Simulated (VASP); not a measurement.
A run of VASP 6.6.1:

File INCAR:

```
SYSTEM = MoSe2
  PREC = Accurate
  ENCUT = 400
  EDIFF = 1E-6
  ISMEAR = 0
  SIGMA = 0.1
  LREAL = .False.
  LASPH = .True.
  NELM = 120
  ALGO = Normal
  ISIF = 2
  LWAVE = .False.
  LCHARG = .True.
  LDIPOL = .True.
  IDIPOL = 3
  DIPOL = 0.5 0.5 0.500
  GGA = PE
  IVDW = 12
  LELF = .True.
  LVHAR = .True.
  LVACPOTAV = .True.
  NBANDS = 20
  GGA_COMPAT = .False.
  NELMDL = -8
```

Contents of KPOINTS:

```
regular mesh
0
Gamma
  15 15 1
  0 0 0
```

The input POSCAR:

```
MoSe2
1.0
    3.2340000000      0.0000000000      0.0000000000
   -1.6170000000      2.8007261559      0.0000000000
    0.0000000000      0.0000000000     32.0000000000
Mo Se
1 2
Direct
    0.0000000000      0.0000000000      0.5000000000
    0.3333333333      0.6666666667      0.5519062500
    0.6666666667      0.3333333333      0.4480937500
```

Potentials or basis: VASP PAW PBE potentials, release 64 (Mo_sv, Se).

Launch:

```sh
$ cat potpaw_PBE.64/Mo_sv/POTCAR potpaw_PBE.64/Se/POTCAR > POTCAR
$ mpirun -np 1 vasp_std > vasp.out
```

Hardware: 1 thread of Intel(R) Xeon(R) Processor (Emerald Rapids), with other jobs on the host.

Question: Estimate the wall time of this run.

Answer: Run time: 3.3 min on 1 thread of Intel(R) Xeon(R) Processor (Emerald Rapids), on a shared host, peak memory 0.38 GiB. Counts: scf iterations 25, k points 27.
